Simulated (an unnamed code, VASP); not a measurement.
SnTe: VASP beside the unnamed code

```
Sn Te
1.0
     4.55586    0.00000    0.00000
    -2.27793    3.94549    0.00000
     0.00000    0.00000    7.42605
Sn Te
2 2
Direct
  0.33333 0.66667 0.00000
  0.66667 0.33333 0.50000
  0.33333 0.66667 0.37600
  0.66667 0.33333 0.87600
```

Alike in both runs: task relaxation of cell and atoms; functional PBE; k mesh 9 × 9 × 5; occupations fermi-dirac, width 0.05 eV; no spin polarisation.

|  | VASP | unnamed code |
| --- | --- | --- |
| version | VASP 6.6.1 | unnamed code |
| potentials or method | VASP PAW PBE potentials, release 64 (Sn_d, Te) | PAW with the unnamed code's default frozen-core files, scalar-relativistic |
| plane-wave cutoff (eV) | 500 | 420 |
| valence electrons in the cell | 40 | 60 |

VASP gave:

```
relaxed volume (Å³/atom)                                                      : 41.68
relaxed length of the cell vector where the two differ most in proportion (Å) : 5.432
```

Task: What did the unnamed code give for the same quantities?

Result: Relaxed volume (Å³/atom): 41.77; relaxed length of the cell vector where the two differ most in proportion (Å): 5.436.

VASP's potentials hold 40 valence electrons a cell and the unnamed code's 60, so a difference there can come from the potentials and not from the codes.

Spin-orbit coupling is off throughout. Noted on VASP's run: the volume moved by over 15 %.

Run times:

- unnamed code: 130 s of wall time on 1 thread (processor not recorded), started by `dft run input.yaml --threads 1 --pin off --max-ram 3072MiB --backend cpu --events-out ev --progress --plain --runs-dir out`.

Each time is that of a single run on a host shared with other jobs, which can slow it. The unnamed code's time covers its whole relaxation, of 17 steps. The unnamed code was a development build. These times show the scale of the cost.
